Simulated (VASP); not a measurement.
# WS2 (P-3m1) in VASP: notebook

The runs below take WS2 through relaxation of shape and atoms at fixed volume, single point, with PBE+D3(BJ).

All numbers are computed with VASP 6.6.1; they aren't measurements. Logs are shortened: lines on timing, memory, paths and dates and some standing lists are left out, and cuts for length are marked.

## Step 1: The cell of the first run

The typed cell holds 6 atoms: a = 3.122 Å, b = 3.122 Å, c = 12.025 Å, α = 90.00°, β = 90.00°, γ = 120.00°.

## Step 2: Relaxation of shape and atoms at fixed volume, PBE+D3(BJ) (16.92 Å³/atom)

The input, INCAR:

```
  PREC = Accurate
  ENCUT = 600
  EDIFF = 1E-6
  ISMEAR = 0
  SIGMA = 0.02
  LREAL = False
  LASPH = True
  NELM = 100
  ALGO = Normal
  ISIF = 4
  LWAVE = False
  LCHARG = False
  GGA = PE
  IVDW = 12
  IBRION = 2
  NSW = 50
  EDIFFG = -0.01
```

The input, KPOINTS:

```
Automatic mesh
0
Gamma
  12 12 4
```

The input, POSCAR:

```
WS2
1.0
    3.1222882783      0.0000000000      0.0000000000
   -1.5611441392      2.7039809670      0.0000000000
    0.0000000000      0.0000000000     12.0250641339
W S
2 4
Direct
    0.3333333333      0.6666666667      0.7501682012
    0.6666666667      0.3333333333      0.2498317988
    0.3333333333      0.6666666667      0.1202132495
    0.6666666667      0.3333333333      0.6205433143
    0.3333333333      0.6666666667      0.3794566857
    0.6666666667      0.3333333333      0.8797867505
```

Potentials or basis: VASP PAW PBE potentials, release 64 (W_sv, S).

Command:

```
> cat potpaw_PBE.64/W_sv/POTCAR potpaw_PBE.64/S/POTCAR > POTCAR
> mpirun -np 1 vasp_std > vasp.out
```

OUTCAR:

```text
PREC = Accurate
   ENCUT = 600
   EDIFF = 1E-6
   ISMEAR = 0
   LREAL = False
   LASPH = True
   NELM = 100
   ISIF = 4
   GGA = PE
   IVDW = 12
   IBRION = 2
   NSW = 50
   EDIFFG = -0.01
 IVDW          = 12

 ion  position               nearest neighbor table
   1  0.333  0.667  0.750-   6 2.38   6 2.38   6 2.38   4 2.38   4 2.38   4 2.38
   2  0.667  0.333  0.250-   3 2.38   3 2.38   3 2.38   5 2.38   5 2.38   5 2.38
   3  0.333  0.667  0.120-   2 2.38   2 2.38   2 2.38
   4  0.667  0.333  0.621-   1 2.38   1 2.38   1 2.38
   5  0.333  0.667  0.379-   2 2.38   2 2.38   2 2.38
   6  0.667  0.333  0.880-   1 2.38   1 2.38   1 2.38

  LATTYP: Found a hexagonal cell.
 ALAT       =     3.1222882783
 C/A-ratio  =     3.8513625463

  Lattice vectors:

 A1 = (   3.1222882783,   0.0000000000,   0.0000000000)
 A2 = (  -1.5611441392,   2.7039809670,   0.0000000000)
 A3 = (   0.0000000000,   0.0000000000,  12.0250641339)

Analysis of symmetry for initial positions (statically):
=====================================================================
 Subroutine PRICEL returns:
 Original cell was already a primitive cell.

 Routine SETGRP: Setting up the symmetry group for a
 hexagonal supercell.

 Subroutine GETGRP returns: Found 12 space group operations
 (whereof 12 operations were pure point group operations)
 out of a pool of 24 trial point group operations.

The static configuration has the point symmetry D_3d.

Analysis of symmetry for dynamics (positions and initial velocities):
=====================================================================
 Subroutine PRICEL returns:
 Original cell was already a primitive cell.

 Routine SETGRP: Setting up the symmetry group for a
 hexagonal supercell.

 Subroutine GETGRP returns: Found 12 space group operations
 (whereof 12 operations were pure point group operations)
 out of a pool of 24 trial point group operations.

The dynamic configuration has the point symmetry D_3d.

 Subroutine INISYM returns: Found 12 space group operations
 (whereof 12 operations are pure point group operations),
 and found     1 'primitive' translations

----------------------------------------------------------------------------------------

                                     Primitive cell

  volume of cell :     101.5229

  direct lattice vectors                    reciprocal lattice vectors
     3.122288278  0.000000000  0.000000000     0.320277921  0.184912544  0.000000000
    -1.561144139  2.703980967  0.000000000     0.000000000  0.369825088  0.000000000
     0.000000000  0.000000000 12.025064134     0.000000000  0.000000000  0.083159640

  length of vectors
     3.122288278  3.122288278 12.025064134     0.369825088  0.369825088  0.083159640

  position of ions in fractional coordinates (direct lattice)
     0.333333333  0.666666667  0.750168201
     0.666666667  0.333333333  0.249831799
     0.333333333  0.666666667  0.120213249
     0.666666667  0.333333333  0.620543314
     0.333333333  0.666666667  0.379456686
     0.666666667  0.333333333  0.879786751

  ion indices of the primitive-cell ions
   primitive index   ion index
                 1           1
                 2           2
                 3           3
                 4           4
                 5           5
                 6           6

----------------------------------------------------------------------------------------

 KPOINTS: Automatic mesh

Automatic generation of k-mesh.
 Grid dimensions read from file:
 generate k-points for:   12   12    4

 Generating k-lattice:

  Cartesian coordinates                     Fractional coordinates (reciprocal lattice)
     0.026689827  0.015409379  0.000000000     0.083333333  0.000000000  0.000000000
     0.000000000  0.030818757  0.000000000     0.000000000  0.083333333  0.000000000
     0.000000000  0.000000000  0.020789910     0.000000000  0.000000000  0.250000000

  Length of vectors
     0.030818757  0.030818757  0.020789910

  Shift w.r.t. Gamma in fractional coordinates (k-lattice)
     0.000000000  0.000000000  0.000000000

 Subroutine IBZKPT returns following result:
 ===========================================

 Found     69 irreducible k-points:

 Following reciprocal coordinates:
            Coordinates               Weight
  0.000000  0.000000  0.000000      1.000000
  0.083333 -0.000000  0.000000      6.000000
  0.166667 -0.000000  0.000000      6.000000
  0.250000  0.000000  0.000000      6.000000
  0.333333 -0.000000  0.000000      6.000000
  0.416667 -0.000000  0.000000      6.000000
[... 16 lines left out ...]
  0.166667 -0.000000  0.250000      6.000000
  0.000000  0.166667  0.250000      6.000000
 [... further k-points ...]
   k-points           NKPTS =     69   k-points in BZ     NKDIM =     69   number of bands    NBANDS=     31
   number of dos      NEDOS =    301   number of ions     NIONS =      6
   total plane-waves  NPLWV =  75264
   dimension x,y,z NGX =    28 NGY =   28 NGZ =   96
   dimension x,y,z NGXF=    56 NGYF=   56 NGZF=  192
   ions per type =               2   4
   NGX,Y,Z   is equivalent  to a cutoff of  14.91, 14.91, 13.27 a.u.
   NGXF,Y,Z  is equivalent  to a cutoff of  29.82, 29.82, 26.54 a.u.
 SYSTEM =  unknown system
   PREC   = accura    normal or accurate (medium, high low for compatibility)
   ISTART =      0    job   : 0-new  1-cont  2-samecut
   ICHARG =      2    charge: 1-file 2-atom 10-const
   ISPIN  =      1    spin polarized calculation?
   LNONCOLLINEAR =      F non collinear calculations
   LSORBIT =      F    spin-orbit coupling
   LASPH  =      T    aspherical Exc in radial PAW
   ENCUT  =  600.0 eV  44.10 Ry    6.64 a.u.   6.24  6.24 24.02*2*pi/ulx,y,z
   NELM   =    100;   NELMIN=  2; NELMDL= -5     # of ELM steps
   EDIFF  = 0.1E-05   stopping-criterion for ELM
   LREAL  =      F    real-space projection
   EDIFFG = -.1E-01   stopping-criterion for IOM
   NSW    =     50    number of steps for IOM
   IBRION =      2    ionic relax: 0-MD 1-quasi-New 2-CG
   NFREE  =      1    steps in history (QN), initial steepest desc. (CG)
   ISIF   =      4    stress and relaxation
   ISYM   =      2    0-nonsym 1-usesym 2-fastsym
   POTIM  = 0.5000    time-step for ionic-motion
   TEBEG  =    0.0;   TEEND  =   0.0 temperature during run
   PSTRESS=    0.0 pullay stress
   NELECT =      52.0000    total number of electrons
   NUPDOWN=      -1.0000    fix difference up-down
   EMIN   =  10.00;   EMAX   =-10.00  energy-range for DOS
   EFERMI =   0.00;   METHOD = LEGACY
   ISMEAR =     0;   SIGMA  =   0.02  broadening in eV -4-tet -1-fermi 0-gaus
   EFERMI_NEDOS =   21; number of points for ismear=-14 and -15
   IALGO  =     38    algorithm
   IMIX   =      4    mixing-type and parameters
     AMIX     =   0.40;   BMIX     =  1.00
     AMIX_MAG =   1.60;   BMIX_MAG =  1.00
  volume/ion in A,a.u.               =      16.92       114.19
  Fermi-wavevector in a.u.,A,eV,Ry     =   1.309849  2.475256 23.343579  1.715705
  Thomas-Fermi vector in A             =   2.440420
   LORBIT       =      0    0 simple, 1 ext, 2 COOP (PROOUT), +10 PAW based schemes
   GGA     = PE    functional components
   LHFCALC =     F    Hartree Fock is set to
   AEXX    =    0.0000 exact exchange contribution
   IVDW    =    12    specifies the selected vdW correction
   LEPSILON=     F    determine dielectric tensor
   LRPA    =     F    only Hartree local field effects (RPA)
 conjugate gradient relaxation of ions
 non-spin polarized calculation
 Gauss-broadening in eV      SIGMA  =   0.02
  energy-cutoff  :      600.00
  volume of cell :      101.52
 maximum number of plane-waves:      3420
 NGX is ok and might be reduce to    28
   NGX = 13   NGY = 13   NGZ = 49

--------------------------------------- Ionic step        1  -------------------------------------------

 number of electron      51.9999999 magnetization

 Free energy of the ion-electron system (eV)
  ---------------------------------------------------
  ext. energy  EPLUGINS =         0.00000000
  ---------------------------------------------------
  free energy    TOTEN  =       -47.05501234 eV

  energy without entropy =      -47.05501234  energy(sigma->0) =      -47.05501234

------------------------ aborting loop because EDIFF is reached ----------------------------------------

 Edisp (eV)   -2.69361

 E8    (eV) :    -1.1323

  FORCE on cell =-STRESS in cart. coord.  units (eV):
  Direction    XX          YY          ZZ          XY          YZ          ZX
  --------------------------------------------------------------------------------------
  -------------------------------------------------------------------------------------
  Total       3.37882     3.37882     3.70610    -0.00000    -0.00000     0.00000
  in kB      53.32261    53.32261    58.48756    -0.00000    -0.00000     0.00000
  external pressure =       55.04 kB  Pullay stress =        0.00 kB
[... 157 lines left out ...]
  energy  without entropy=      -49.7839188631  energy(sigma->0) =      -49.78391886

--------------------------------------- Ionic step        5  -------------------------------------------

 number of electron      51.9999998 magnetization

 Free energy of the ion-electron system (eV)
  ---------------------------------------------------
  ext. energy  EPLUGINS =         0.00000000
  ---------------------------------------------------
  free energy    TOTEN  =       -47.08880162 eV

  energy without entropy =      -47.08880162  energy(sigma->0) =      -47.08880162

 E-fermi :   8.5026     XC(G=0): -11.2717

 val. band max:        8.1880714535   @ k =   0.0000   0.0000   0.0000
 cond. band min:       8.9749532193   @ k =   0.1667   0.1667   0.0000
 fundamental gap:      0.7868817658
 Fermi energy:         8.5025998641

 k-point     1 :       0.0000    0.0000    0.0000
  band No.  band energies     occupation
      1     -66.5089      2.00000
      2     -66.5089      2.00000
      3     -30.7790      2.00000
      4     -30.7789      2.00000
      5     -30.5867      2.00000
      6     -30.5867      2.00000
[... 805 lines left out ...]
     30      10.3172      0.00000
     31      10.4730      0.00000

 [... further k-points ...]

------------------------ aborting loop because EDIFF is reached ----------------------------------------

 Edisp (eV)   -2.69639

 E8    (eV) :    -1.1338

  FORCE on cell =-STRESS in cart. coord.  units (eV):
  Direction    XX          YY          ZZ          XY          YZ          ZX
  --------------------------------------------------------------------------------------
  -------------------------------------------------------------------------------------
  Total       1.09743     1.09743     1.17046    -0.00000     0.00000    -0.00000
  in kB      17.31895    17.31895    18.47157    -0.00000     0.00000    -0.00000
  external pressure =       17.70 kB  Pullay stress =        0.00 kB
[... 21 lines left out ...]
  FREE ENERGIE OF THE ION-ELECTRON SYSTEM (eV)
  ---------------------------------------------------
  free  energy   TOTEN  =       -49.7851945773 eV

  energy  without entropy=      -49.7851945773  energy(sigma->0) =      -49.78519458

 reached required accuracy - stopping structural energy minimisation
```

Wall time 20 min (1 thread of Intel Xeon 8259CL, shared host); peak memory 0.42 GiB.

Results:

```
Free energy                  : -49.7852 eV
Energy gained by relaxing    : 6.1 meV/atom
Ionic steps                  : 5
Pressure after relaxing      : 1.8 GPa
Largest force after relaxing : 0.008 eV/Å
Band gap on the k mesh       : 0.79 eV (least direct gap 1.87 eV)
Dispersion energy per atom   : -0.449 eV
```

Forces in eV/Å, atoms in the order of the input:
```
W    0.000  0.000 -0.003
W    0.000  0.000  0.003
S    0.000  0.000 -0.005
S    0.000  0.000 -0.008
S    0.000  0.000  0.008
S    0.000  0.000  0.005
```

The path:
| step | energy change (eV) | largest force (eV/Å) | pressure (GPa) | volume (Å³) |
| --- | --- | --- | --- | --- |
| 1 | 0.0000 | 0.5615 | 5.50 | 101.52 |
| 2 | -0.0249 | 0.0660 | 2.38 | 101.52 |
| 3 | -0.0257 | 0.0298 | 2.83 | 101.52 |
| 4 | -0.0353 | 0.0166 | 2.15 | 101.52 |
| 5 | -0.0366 | 0.0078 | 1.77 | 101.52 |

Final structure:
```yaml
crystal:
  lattice:
    - [3.13992, 0.00000, 0.00000]
    - [-1.56996, 2.71925, 0.00000]
    - [0.00000, 0.00000, 11.89037]
  atoms:
    - { symbol: W, position: [0.33333, 0.66667, 0.75015] }
    - { symbol: W, position: [0.66667, 0.33333, 0.24985] }
    - { symbol: S, position: [0.33333, 0.66667, 0.11734] }
    - { symbol: S, position: [0.66667, 0.33333, 0.61763] }
    - { symbol: S, position: [0.33333, 0.66667, 0.38237] }
    - { symbol: S, position: [0.66667, 0.33333, 0.88266] }
```

Caveat: spin-orbit coupling is left out, which moves the levels of the heavy elements.

(Continued in part 2 of 2.)
